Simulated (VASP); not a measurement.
# GaP2 (P6_3/mmc) in VASP: notebook

The runs below take GaP2 through single point, with PBE.

All numbers are computed with VASP 6.6.1; they aren't measurements. Logs are shortened: lines on timing, memory, paths and dates and some standing lists are left out, and cuts for length are marked.

### 1 The cell of the first run

It takes space group P6_3/mmc (No. 194, hexagonal). Conventional cell: a = 3.421 Å, b = 3.421 Å, c = 9.744 Å, α = 90.00°, β = 90.00°, γ = 120.00°. Within 3.5 Å of Ga (site symmetry -6m2) lie 6 P at 2.66 Å and 6 Ga at 3.42 Å. Within 3.1 Å of P (site symmetry 3m) lie 3 P at 2.37 Å and 3 Ga at 2.66 Å.

The cell was generated, and may not be a known phase.

### 2 Single point, PBE

File INCAR:

```
SYSTEM = GaP2
PREC = Accurate
ENCUT = 500
EDIFF = 1E-6
ISMEAR = 0
SIGMA = 0.2
LREAL = .FALSE.
LASPH = .TRUE.
NELM = 120
ALGO = Normal
ISIF = 2
LWAVE = .FALSE.
LCHARG = .FALSE.
GGA = PE
NBANDS = 32
GGA_COMPAT = .FALSE.
```

File KPOINTS:

```
regular mesh
0
G
  6 6 2
  0 0 0
```

File POSCAR:

```
GaP2
1.0
    3.4210926171     -0.0000000032      0.0000000000
   -1.7105463058      2.9627531167      0.0000000000
    0.0000000000      0.0000000000      9.7442914647
Ga P
2 4
Direct
    0.0000000000      0.0000000000      0.2500000000
    0.0000000000      0.0000000000      0.7500000000
    0.3333333333      0.6666666667      0.4324682334
    0.6666666667      0.3333333333      0.5675317666
    0.6666666667      0.3333333333      0.9324682334
    0.3333333333      0.6666666667      0.0675317666
```

Potentials or basis: VASP PAW PBE potentials, release 64 (Ga_d, P).

Run with:

```sh
> cat potpaw_PBE.64/Ga_d/POTCAR potpaw_PBE.64/P/POTCAR > POTCAR
> mpirun -np 1 vasp_std > vasp.out
```

OUTCAR:

```text
SYSTEM = GaP2
   PREC = Accurate
   ENCUT = 500
   EDIFF = 1E-6
   ISMEAR = 0
   LREAL = .FALSE.
   LASPH = .TRUE.
   NELM = 120
   ISIF = 2
   GGA = PE

 ion  position               nearest neighbor table
   1  0.000  0.000  0.250-   3 2.66   6 2.66   3 2.66   6 2.66   3 2.66   6 2.66
   2  0.000  0.000  0.750-   4 2.66   5 2.66   4 2.66   5 2.66   4 2.66   5 2.66
   3  0.333  0.667  0.432-   4 2.37   4 2.37   4 2.37   1 2.66   1 2.66   1 2.66
   4  0.667  0.333  0.568-   3 2.37   3 2.37   3 2.37   2 2.66   2 2.66   2 2.66
   5  0.667  0.333  0.932-   6 2.37   6 2.37   6 2.37   2 2.66   2 2.66   2 2.66
   6  0.333  0.667  0.068-   5 2.37   5 2.37   5 2.37   1 2.66   1 2.66   1 2.66

  LATTYP: Found a hexagonal cell.
 ALAT       =     3.4210926171
 C/A-ratio  =     2.8482980601

  Lattice vectors:

 A1 = (   3.4210926171,  -0.0000000032,   0.0000000000)
 A2 = (  -1.7105463058,   2.9627531167,   0.0000000000)
 A3 = (   0.0000000000,   0.0000000000,   9.7442914647)

Analysis of symmetry for initial positions (statically):
=====================================================================
 Subroutine PRICEL returns:
 Original cell was already a primitive cell.

 Routine SETGRP: Setting up the symmetry group for a
 hexagonal supercell.

 Subroutine GETGRP returns: Found 24 space group operations
 (whereof 12 operations were pure point group operations)
 out of a pool of 24 trial point group operations.

The static configuration has the point symmetry D_3d.
 The point group associated with its full space group is D_6h.

Analysis of symmetry for dynamics (positions and initial velocities):
=====================================================================
 Subroutine PRICEL returns:
 Original cell was already a primitive cell.

 Routine SETGRP: Setting up the symmetry group for a
 hexagonal supercell.

 Subroutine GETGRP returns: Found 24 space group operations
 (whereof 12 operations were pure point group operations)
 out of a pool of 24 trial point group operations.

The dynamic configuration has the point symmetry D_3d.
 The point group associated with its full space group is D_6h.

 Subroutine INISYM returns: Found 24 space group operations
 (whereof 12 operations are pure point group operations),
 and found     1 'primitive' translations

----------------------------------------------------------------------------------------

                                     Primitive cell

  volume of cell :      98.7667
[... 89 lines left out ...]
   NSW    =      0    number of steps for IOM
   IBRION =     -1    ionic relax: 0-MD 1-quasi-New 2-CG
   NFREE  =      0    steps in history (QN), initial steepest desc. (CG)
   ISIF   =      2    stress and relaxation
   ISYM   =      2    0-nonsym 1-usesym 2-fastsym
   POTIM  = 0.5000    time-step for ionic-motion
   TEBEG  =    0.0;   TEEND  =   0.0 temperature during run
   PSTRESS=    0.0 pullay stress
   NELECT =      46.0000    total number of electrons
   NUPDOWN=      -1.0000    fix difference up-down
   EMIN   =  10.00;   EMAX   =-10.00  energy-range for DOS
   EFERMI =   0.00;   METHOD = LEGACY
   ISMEAR =     0;   SIGMA  =   0.20  broadening in eV -4-tet -1-fermi 0-gaus
   EFERMI_NEDOS =   21; number of points for ismear=-14 and -15
   IALGO  =     38    algorithm
   IMIX   =      4    mixing-type and parameters
     AMIX     =   0.40;   BMIX     =  1.00
     AMIX_MAG =   1.60;   BMIX_MAG =  1.00
  volume/ion in A,a.u.               =      16.46       111.09
  Fermi-wavevector in a.u.,A,eV,Ry     =   1.268987  2.398038 21.909851  1.610329
  Thomas-Fermi vector in A             =   2.402053
   LORBIT       =      0    0 simple, 1 ext, 2 COOP (PROOUT), +10 PAW based schemes
   GGA     = PE    functional components
   LHFCALC =     F    Hartree Fock is set to
   AEXX    =    0.0000 exact exchange contribution
   IVDW    =     0    specifies the selected vdW correction
   LEPSILON=     F    determine dielectric tensor
   LRPA    =     F    only Hartree local field effects (RPA)
 non-spin polarized calculation
 Gauss-broadening in eV      SIGMA  =   0.20
  energy-cutoff  :      500.00
  volume of cell :       98.77
 maximum number of plane-waves:      2524
 NGX is ok and might be reduce to    28

 number of electron      46.0000010 magnetization

 Free energy of the ion-electron system (eV)
  ---------------------------------------------------
  ext. energy  EPLUGINS =         0.00000000
  ---------------------------------------------------
  free energy    TOTEN  =       -26.98349124 eV

  energy without entropy =      -26.95353760  energy(sigma->0) =      -26.96851442

 E-fermi :   7.6892     XC(G=0): -11.0199

 val. band max:        7.6648272602   @ k =   0.3333   0.3333   0.5000
 cond. band min:       7.9252204420   @ k =   0.3333  -0.0000   0.5000
 fundamental gap:      0.2603931818
 Fermi energy:         7.6892209296

 k-point     1 :       0.0000    0.0000    0.0000
  band No.  band energies     occupation
      1      -7.5939      2.00000
      2      -7.1644      2.00000
      3      -7.1644      2.00000
      4      -7.1638      2.00000
      5      -7.1638      2.00000
      6      -7.1283      2.00000
[... 479 lines left out ...]
     31      14.9619      0.00000
     32      15.0256      0.00000

------------------------ aborting loop because EDIFF is reached ----------------------------------------

  FORCE on cell =-STRESS in cart. coord.  units (eV):
  Direction    XX          YY          ZZ          XY          YZ          ZX
  --------------------------------------------------------------------------------------
  -------------------------------------------------------------------------------------
  Total        0.3555338      0.3555338      0.1995591     -0.0000000      0.0000000      0.0000000
  in kB        5.7674108      5.7674108      3.2372144     -0.0000000      0.0000000      0.0000000
  external PRESSURE =       4.9240120 kB  Pullay stress =       0.0000000 kB

 VOLUME and BASIS-vectors are now :
 -----------------------------------------------------------------------------
  energy-cutoff  :      500.00
  volume of cell :       98.77
      direct lattice vectors                 reciprocal lattice vectors
     3.421092617 -0.000000003  0.000000000     0.292304276  0.168761952  0.000000000
    -1.710546306  2.962753117  0.000000000     0.000000000  0.337523905  0.000000000
     0.000000000  0.000000000  9.744291465     0.000000000  0.000000000  0.102624188

 POSITION                                       TOTAL-FORCE (eV/Angst)
 -----------------------------------------------------------------------------------
      0.00000      0.00000      2.43607        -0.000000      0.000000      0.000000
      0.00000      0.00000      7.30822         0.000000     -0.000000      0.000000
      0.00000      1.97517      4.21410         0.000000     -0.000000     -0.039215
      1.71055      0.98758      5.53019        -0.000000      0.000000      0.039215
      1.71055      0.98758      9.08624        -0.000000      0.000000     -0.039215
      0.00000      1.97517      0.65805         0.000000      0.000000      0.039215
 -----------------------------------------------------------------------------------
    total drift:                               -0.000000      0.000000      0.000000

  FREE ENERGIE OF THE ION-ELECTRON SYSTEM (eV)
  ---------------------------------------------------
  free  energy   TOTEN  =       -26.9834912426 eV

  energy  without entropy=      -26.9535375963  energy(sigma->0) =      -26.96851442
```

Wall time 58 s (1 thread of Intel Xeon 8481C, shared host); peak memory 0.23 GiB.

Results:

| Quantity | Value |
| --- | --- |
| Free energy | -26.9835 eV |
| Pressure | 0.5 GPa |
| Largest force | 0.039 eV/Å |
| Band gap on the k mesh | zero (bands 23 and 24 overlap by 3.16 eV) |

Forces on the atoms (eV/Å):
```
Ga   0.000  0.000  0.000
Ga   0.000  0.000  0.000
P    0.000  0.000 -0.039
P    0.000  0.000  0.039
P    0.000  0.000 -0.039
P    0.000  0.000  0.039
```

### 3 Single point, PBE

This run uses another cell than the first one, of 15.68 Å³/atom.

File INCAR:

```
ALGO = Normal
EDIFF = 1E-6
ENCUT = 500
GGA = PE
GGA_COMPAT = F
ISIF = 2
ISMEAR = 0
LASPH = T
LCHARG = F
LREAL = F
LWAVE = F
NBANDS = 32
NELM = 120
PREC = Accurate
SIGMA = 0.2
```

File KPOINTS:

```
k-points
0
Gamma
  4 4 3
```

File POSCAR:

```
GaP2
1.0
    4.5777106738     -0.0000000028      0.0000000000
   -2.2888553345      3.9644137361      0.0000000000
    0.0000000000      0.0000000000      5.1850027439
Ga P
2 4
Direct
    0.3333333333      0.6666666667      0.2500000000
    0.6666666667      0.3333333333      0.7500000000
    0.3333333333      0.6666666667      0.7500000000
    0.6666666667      0.3333333333      0.2500000000
    0.0000000000      0.0000000000      0.0000000000
    0.0000000000      0.0000000000      0.5000000000
```

Potentials or basis: VASP PAW PBE potentials, release 64 (Ga_d, P).

Run with:

```sh
> cat potpaw_PBE.64/Ga_d/POTCAR potpaw_PBE.64/P/POTCAR > POTCAR
> mpirun -np 1 vasp_std > vasp.out
```

OUTCAR:

```text
EDIFF = 1E-6
   ENCUT = 500
   GGA = PE
   ISIF = 2
   ISMEAR = 0
   LASPH = T
   LREAL = F
   NELM = 120
   PREC = Accurate

 ion  position               nearest neighbor table
   1  0.333  0.667  0.250-   3 2.59   3 2.59   4 2.64   4 2.64   4 2.64
   2  0.667  0.333  0.750-   4 2.59   4 2.59   3 2.64   3 2.64   3 2.64
   3  0.333  0.667  0.750-   1 2.59   1 2.59   2 2.64   2 2.64   2 2.64   5 2.94   6 2.94   6 2.94
                             5 2.94   6 2.94   5 2.94
   4  0.667  0.333  0.250-   2 2.59   2 2.59   1 2.64   1 2.64   1 2.64   5 2.94   6 2.94   5 2.94
                             6 2.94   5 2.94   6 2.94
   5  0.000  0.000  0.000-   6 2.59   6 2.59   3 2.94   4 2.94   4 2.94   3 2.94   4 2.94   3 2.94

   6  0.000  0.000  0.500-   5 2.59   5 2.59   3 2.94   4 2.94   4 2.94   3 2.94   4 2.94   3 2.94

  LATTYP: Found a hexagonal cell.
 ALAT       =     4.5777106738
 C/A-ratio  =     1.1326628338

  Lattice vectors:

 A1 = (   4.5777106738,  -0.0000000028,   0.0000000000)
 A2 = (  -2.2888553345,   3.9644137361,   0.0000000000)
 A3 = (   0.0000000000,   0.0000000000,   5.1850027439)

Analysis of symmetry for initial positions (statically):
=====================================================================
 Subroutine PRICEL returns:
 Original cell was already a primitive cell.

 Routine SETGRP: Setting up the symmetry group for a
 hexagonal supercell.

 Subroutine GETGRP returns: Found 24 space group operations
 (whereof 12 operations were pure point group operations)
 out of a pool of 24 trial point group operations.

The static configuration has the point symmetry D_3d.
 The point group associated with its full space group is D_6h.

Analysis of symmetry for dynamics (positions and initial velocities):
=====================================================================
 Subroutine PRICEL returns:
 Original cell was already a primitive cell.

 Routine SETGRP: Setting up the symmetry group for a
 hexagonal supercell.

 Subroutine GETGRP returns: Found 24 space group operations
 (whereof 12 operations were pure point group operations)
 out of a pool of 24 trial point group operations.

The dynamic configuration has the point symmetry D_3d.
 The point group associated with its full space group is D_6h.

 Subroutine INISYM returns: Found 24 space group operations
 (whereof 12 operations are pure point group operations),
 and found     1 'primitive' translations

----------------------------------------------------------------------------------------

                                     Primitive cell

  volume of cell :      94.0971

  direct lattice vectors                    reciprocal lattice vectors
     4.577710674 -0.000000003  0.000000000     0.218449804  0.126122053  0.000000000
    -2.288855335  3.964413736  0.000000000     0.000000000  0.252244106  0.000000000
     0.000000000  0.000000000  5.185002744     0.000000000  0.000000000  0.192863929

  length of vectors
     4.577710674  4.577710674  5.185002744     0.252244106  0.252244106  0.192863929

  position of ions in fractional coordinates (direct lattice)
     0.333333333  0.666666667  0.250000000
     0.666666667  0.333333333  0.750000000
[... 40 lines left out ...]
 Following reciprocal coordinates:
            Coordinates               Weight
  0.000000  0.000000  0.000000      1.000000
  0.250000  0.000000  0.000000      6.000000
  0.500000  0.000000  0.000000      3.000000
  0.250000  0.250000  0.000000      6.000000
  0.000000  0.000000  0.333333      2.000000
  0.250000  0.000000  0.333333     12.000000
  0.500000  0.000000  0.333333      6.000000
  0.250000  0.250000  0.333333     12.000000
   k-points           NKPTS =      8   k-points in BZ     NKDIM =      8   number of bands    NBANDS=     32
   number of dos      NEDOS =    301   number of ions     NIONS =      6
   total plane-waves  NPLWV =  51840
   dimension x,y,z NGX =    36 NGY =   36 NGZ =   40
   dimension x,y,z NGXF=    72 NGYF=   72 NGZF=   80
   ions per type =               2   4
   NGX,Y,Z   is equivalent  to a cutoff of  13.07, 13.07, 12.83 a.u.
   NGXF,Y,Z  is equivalent  to a cutoff of  26.15, 26.15, 25.65 a.u.
 SYSTEM =  unknown system
   PREC   = accura    normal or accurate (medium, high low for compatibility)
   ISTART =      0    job   : 0-new  1-cont  2-samecut
   ICHARG =      2    charge: 1-file 2-atom 10-const
   ISPIN  =      1    spin polarized calculation?
   LNONCOLLINEAR =      F non collinear calculations
   LSORBIT =      F    spin-orbit coupling
   LASPH  =      T    aspherical Exc in radial PAW
   ENCUT  =  500.0 eV  36.75 Ry    6.06 a.u.   8.35  8.35  9.45*2*pi/ulx,y,z
   NELM   =    120;   NELMIN=  2; NELMDL= -5     # of ELM steps
   EDIFF  = 0.1E-05   stopping-criterion for ELM
   LREAL  =      F    real-space projection
   EDIFFG = 0.1E-04   stopping-criterion for IOM
   NSW    =      0    number of steps for IOM
   IBRION =     -1    ionic relax: 0-MD 1-quasi-New 2-CG
   NFREE  =      0    steps in history (QN), initial steepest desc. (CG)
   ISIF   =      2    stress and relaxation
   ISYM   =      2    0-nonsym 1-usesym 2-fastsym
   POTIM  = 0.5000    time-step for ionic-motion
   TEBEG  =    0.0;   TEEND  =   0.0 temperature during run
   PSTRESS=    0.0 pullay stress
   NELECT =      46.0000    total number of electrons
   NUPDOWN=      -1.0000    fix difference up-down
   EMIN   =  10.00;   EMAX   =-10.00  energy-range for DOS
   EFERMI =   0.00;   METHOD = LEGACY
   ISMEAR =     0;   SIGMA  =   0.20  broadening in eV -4-tet -1-fermi 0-gaus
   EFERMI_NEDOS =   21; number of points for ismear=-14 and -15
   IALGO  =     38    algorithm
   IMIX   =      4    mixing-type and parameters
     AMIX     =   0.40;   BMIX     =  1.00
     AMIX_MAG =   1.60;   BMIX_MAG =  1.00
  volume/ion in A,a.u.               =      15.68       105.83
  Fermi-wavevector in a.u.,A,eV,Ry     =   1.289641  2.437067 22.628838  1.663173
  Thomas-Fermi vector in A             =   2.421521
   LORBIT       =      0    0 simple, 1 ext, 2 COOP (PROOUT), +10 PAW based schemes
   GGA     = PE    functional components
   LHFCALC =     F    Hartree Fock is set to
   AEXX    =    0.0000 exact exchange contribution
   IVDW    =     0    specifies the selected vdW correction
   LEPSILON=     F    determine dielectric tensor
   LRPA    =     F    only Hartree local field effects (RPA)
 non-spin polarized calculation
 Gauss-broadening in eV      SIGMA  =   0.20
  energy-cutoff  :      500.00
  volume of cell :       94.10
 maximum number of plane-waves:      2413
 NGX is ok and might be reduce to    36

 number of electron      45.9999974 magnetization

 Free energy of the ion-electron system (eV)
  ---------------------------------------------------
  ext. energy  EPLUGINS =         0.00000000
  ---------------------------------------------------
  free energy    TOTEN  =       -24.55035912 eV

  energy without entropy =      -24.51429399  energy(sigma->0) =      -24.53232655

 E-fermi :   8.1470     XC(G=0): -11.4039

 val. band max:        8.0047866788   @ k =   0.2500   0.2500   0.0000
 cond. band min:       8.2602312170   @ k =   0.2500   0.0000   0.3333
 fundamental gap:      0.2554445381
 Fermi energy:         8.1470416213

 k-point     1 :       0.0000    0.0000    0.0000
  band No.  band energies     occupation
      1      -6.8314      2.00000
      2      -6.6765      2.00000
      3      -6.6765      2.00000
      4      -6.6730      2.00000
      5      -6.6640      2.00000
      6      -6.6640      2.00000
[... 269 lines left out ...]
     31      13.7137      0.00000
     32      13.8312      0.00000

------------------------ aborting loop because EDIFF is reached ----------------------------------------

  FORCE on cell =-STRESS in cart. coord.  units (eV):
  Direction    XX          YY          ZZ          XY          YZ          ZX
  --------------------------------------------------------------------------------------
  -------------------------------------------------------------------------------------
  Total        0.2299138      0.2299138      0.2372597     -0.0000000     -0.0000000      0.0000000
  in kB        3.9147070      3.9147070      4.0397851     -0.0000000     -0.0000000      0.0000000
  external PRESSURE =       3.9563997 kB  Pullay stress =       0.0000000 kB

 VOLUME and BASIS-vectors are now :
 -----------------------------------------------------------------------------
  energy-cutoff  :      500.00
  volume of cell :       94.10
      direct lattice vectors                 reciprocal lattice vectors
     4.577710674 -0.000000003  0.000000000     0.218449804  0.126122053  0.000000000
    -2.288855335  3.964413736  0.000000000     0.000000000  0.252244106  0.000000000
     0.000000000  0.000000000  5.185002744     0.000000000  0.000000000  0.192863929

 POSITION                                       TOTAL-FORCE (eV/Angst)
 -----------------------------------------------------------------------------------
      0.00000      2.64294      1.29625         0.000000     -0.000000      0.000000
      2.28886      1.32147      3.88875        -0.000000      0.000000     -0.000000
      0.00000      2.64294      3.88875        -0.000000      0.000000     -0.000000
      2.28886      1.32147      1.29625         0.000000     -0.000000     -0.000000
      0.00000      0.00000      0.00000         0.000000      0.000000     -0.000000
      0.00000      0.00000      2.59250         0.000000      0.000000     -0.000000
 -----------------------------------------------------------------------------------
    total drift:                               -0.000000      0.000000     -0.000000

  FREE ENERGIE OF THE ION-ELECTRON SYSTEM (eV)
  ---------------------------------------------------
  free  energy   TOTEN  =       -24.5503591200 eV

  energy  without entropy=      -24.5142939895  energy(sigma->0) =      -24.53232655
```

Run time: 25 s. Hardware: 1 thread of Intel Xeon 8481C, shared host; peak memory 0.21 GiB.

Results:

- Free energy: -24.5504 eV
- Pressure: 0.4 GPa
- Band gap on the k mesh: zero (bands 23 and 24 overlap by 2.51 eV)

Caveat: the k points lie up to 0.40 Å⁻¹ apart, too coarse for converged energies and pressures of a metal.

(Part 1 of 2 ends here.)

The gap in the log of VASP goes by the Fermi energy; the results here count the filled bands.